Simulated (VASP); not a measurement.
A run of VASP 6.6.1:

Contents of POSCAR:

```
Al2GaP3
1.0
   -1.9346277628      1.9346277628      8.2009602491
    1.9346277628     -1.9346277628      8.2009602491
    1.9346277628      1.9346277628     -8.2009602491
Al P Ga
2 3 1
Direct
    0.8335565891      0.8335565891      0.0000000000
    0.1664434109      0.1664434109      0.0000000000
    0.2500000000      0.7500000000      0.5000000000
    0.5832411641      0.0832411641      0.5000000000
    0.9167588359      0.4167588359      0.5000000000
    0.5000000000      0.5000000000      0.0000000000
```

File INCAR.step1:

```
PREC = Accurate
ENCUT = 520
EDIFF = 1E-5
ISMEAR = 0
SIGMA = 0.01
LREAL = F
LASPH = T
NELM = 80
ALGO = Normal
ISIF = 2
LWAVE = T
LCHARG = F
NBANDS = 26
GGA = PE
KPAR = 4
```

File INCAR.step2:

```
PREC = Accurate
ENCUT = 520
EDIFF = 1E-6
ISMEAR = 0
SIGMA = 0.01
LREAL = F
LASPH = T
NELM = 80
ALGO = Normal
ISIF = 2
LWAVE = F
LCHARG = F
GGA = PE
LHFCALC = T
HFSCREEN = 0.2079
PRECFOCK = Fast
NBANDS = 26
ISTART = 1
KPAR = 4
```

The input KPOINTS:

```
Automatic mesh
0
Gamma
  4 4 4
```

Potentials or basis: VASP PAW PBE potentials, release 64 (Al, P, Ga_d).

Command:

```console
$ cat potpaw_PBE.64/Al/POTCAR potpaw_PBE.64/P/POTCAR potpaw_PBE.64/Ga_d/POTCAR > POTCAR
$ cp INCAR.step1 INCAR
$ mpirun -np 4 vasp_std > vasp.out
$ cp INCAR.step2 INCAR
$ mpirun -np 4 vasp_std > vasp.out
```

Hardware: 4 MPI ranks on Intel(R) Xeon(R) Platinum 8259CL CPU @ 2.50GHz (Skylake/Cascade Lake), with other jobs on the host.

Q: Estimate the wall time of this run.

A: Wall time 50 min on 4 MPI ranks on Intel(R) Xeon(R) Platinum 8259CL CPU @ 2.50GHz (Skylake/Cascade Lake) (shared host), peak memory 0.7 GiB a rank. Counts: k points 13.
